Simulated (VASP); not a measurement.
Here is a VASP 6.6.1 calculation.

File INCAR:

```
SYSTEM = Tb2PbF
ALGO = Normal ; EDIFF = 1E-7
EDIFFG = -0.04 ; ENCUT = 600
GGA = PE ; GGA_COMPAT = .FALSE.
IBRION = 2 ; ISIF = 3
ISMEAR = 0 ; LASPH = .TRUE.
LCHARG = .FALSE. ; LMAXMIX = 6
LREAL = .FALSE. ; LWAVE = .FALSE.
NELM = 200 ; NELMIN = 4
NSW = 90 ; PREC = Accurate
SIGMA = 0.1
```

Contents of KPOINTS:

```
k-points
0
G
  4 4 4
  0 0 0
```

File POSCAR:

```
Tb2PbF
1.0
    3.7869626200      0.0000000000      0.0000000000
    0.0000000000      3.7869626200      0.0000000000
    0.0000000000      0.0000000000      7.0841832000
Tb Pb F
2 1 1
Direct
    0.5000000000      0.5000000000      0.0000000000
    0.0000000000      0.0000000000      0.0000000000
    0.5000000000      0.5000000000      0.5000000000
    0.0000000000      0.0000000000      0.5000000000
```

Potentials or basis: VASP PAW PBE potentials, release 64 (Tb_3, Pb_d, F), 4f in core.

Launch:

```console
$ cat potpaw_PBE.64/Tb_3/POTCAR potpaw_PBE.64/Pb_d/POTCAR potpaw_PBE.64/F/POTCAR > POTCAR
$ mpirun -np 1 vasp_std > vasp.out
```

Estimate the space group after relaxing (to 0.1 Å).

P4/mmm (No. 123).

Predict the band gap on the k mesh.

zero (an odd number of electrons rules out a gap without spin polarisation).

Predict the relaxed volume.

29.34 Å³/atom.

Step by step:
| step | energy change (eV) | largest force (eV/Å) | pressure (GPa) | volume (Å³) |
| --- | --- | --- | --- | --- |
| 1 | 0.0000 | 0.0000 | 8.23 | 101.59 |
| 2 | -1.4644 | 0.0000 | -1.19 | 120.72 |
| 3 | -1.5674 | 0.0000 | -2.27 | 125.33 |
| 4 | -1.5904 | 0.0000 | -3.94 | 134.42 |
| 5 | -1.6068 | 0.0000 | -3.07 | 129.30 |
| 6 | -1.8479 | 0.0000 | -0.79 | 119.73 |
| 7 | -1.8518 | 0.0000 | -0.42 | 118.65 |
| 8 | -1.8519 | 0.0000 | -0.34 | 118.44 |
| 9 | -1.8549 | 0.0000 | -0.12 | 117.36 |

Caveat: the k points lie up to 0.35 Å⁻¹ apart in the final cell, too coarse for converged energies and pressures of a metal; the volume moved by over 15 % at a fixed basis, so the end points are rough; spin-orbit coupling is left out, which moves the levels of the heavy elements; the 4f electrons are frozen in the core, so they carry no moment and show no levels; the run has no spin polarisation. With open d or f shells a metallic result of PBE can be an artefact of self-interaction; +U or a hybrid may open a gap.

Time and hardware: the PBE cell relaxation behind this (4 atoms in its input) took 2.7 min on one MPI rank of Intel Xeon 6975P-C (Granite Rapids). The host was shared with other jobs, which can slow a run.
